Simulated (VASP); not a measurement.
## HfSi (zincblende type): relaxation of cell and atoms with PBE

Crystal: HfSi (zincblende type).

```xyz
2
Lattice="0.0000 2.7487 2.7487 2.7487 0.0000 2.7487 2.7487 2.7487 0.0000" Properties=species:S:1:pos:R:3 pbc="T T T"
Hf    0.0000    0.0000    0.0000
Si    1.3743    1.3743    1.3743
```

```yaml
Program: VASP 6.6.1
Task: relaxation of cell and atoms
Functional: PBE
Potentials_or_basis: VASP PAW PBE potentials, release 64 (Hf_pv, Si)
Cutoff: 600 eV
k_mesh: 11 × 11 × 11
Occupations: fermi-dirac, width 0.1 eV
Spin: no spin polarisation
Target_pressure: 11 GPa
Dipole_correction: no
Further_INCAR_settings: ALGO = Normal; EDIFF = 1e-06; IBRION = 2; EDIFFG = -0.005; NSW = 60; ISIF = 3
```

The relaxed volume is 24.23 Å³/atom, the relaxed cell is a = 4.092 Å, b = 4.092 Å, c = 4.092 Å, α = 60.00°, β = 60.00°, γ = 60.00° and the space group after relaxing (to 0.1 Å) is F-43m (No. 216). The energy change on relaxing (the run minimises the enthalpy) is -427.7 meV/atom. The ionic steps are 18 and the pressure after relaxing is 11.0 GPa. The band gap on the k mesh is zero (bands 7 and 8 overlap by 0.06 eV).

The path:
```tsv
step	energy change (eV)	largest force (eV/Å)	pressure (GPa)	volume (Å³)
1	0.0000	0.0000	30.51	41.53
2	-1.0346	0.0000	-3.41	58.66
3	-0.8746	0.0000	10.41	48.75
4	-0.8572	0.0000	10.94	48.49
5	-0.8471	0.0000	11.24	48.34
6	-0.8473	0.0000	11.25	48.34
7	-0.8480	0.0000	11.22	48.35
8	-0.8480	0.0000	11.22	48.35
9	-0.8480	0.0000	11.22	48.35
10	-0.8481	0.0000	11.22	48.35
11	-0.8482	0.0000	11.22	48.36
12	-0.8483	0.0000	11.22	48.36
13	-0.8486	0.0000	11.22	48.36
14	-0.8492	0.0000	11.18	48.37
15	-0.8503	0.0000	11.15	48.39
16	-0.8526	0.0000	11.08	48.42
17	-0.8572	0.0000	10.95	48.49
18	-0.8554	0.0000	10.99	48.46
```

Final structure:
```yaml
crystal:
  lattice:
    - [0.00000, 2.89370, 2.89370]
    - [2.89370, 0.00000, 2.89370]
    - [2.89370, 2.89370, 0.00000]
  atoms:
    - { symbol: Hf, position: [0.00000, 0.00000, 0.00000] }
    - { symbol: Si, position: [0.25000, 0.25000, 0.25000] }
```

Levels at points of the mesh, in eV from the Fermi level:
```csv
k point,band 5,band 6,band 7,band 8,band 9,band 10
"(0.00, 0.00, 0.00)",-1.47,-1.47,-1.47,1.78,1.78,4.71
```

Run time: 2.8 min on 1 thread of Intel Xeon 8259CL, with other jobs on the host, peak memory 0.21 GiB.

Caveat: the cell is relaxed towards a set pressure, so the run minimises the enthalpy, not the energy; the volume moved by over 15 % at a fixed basis, so the end points are rough; spin-orbit coupling is left out, which moves the levels of the heavy elements.
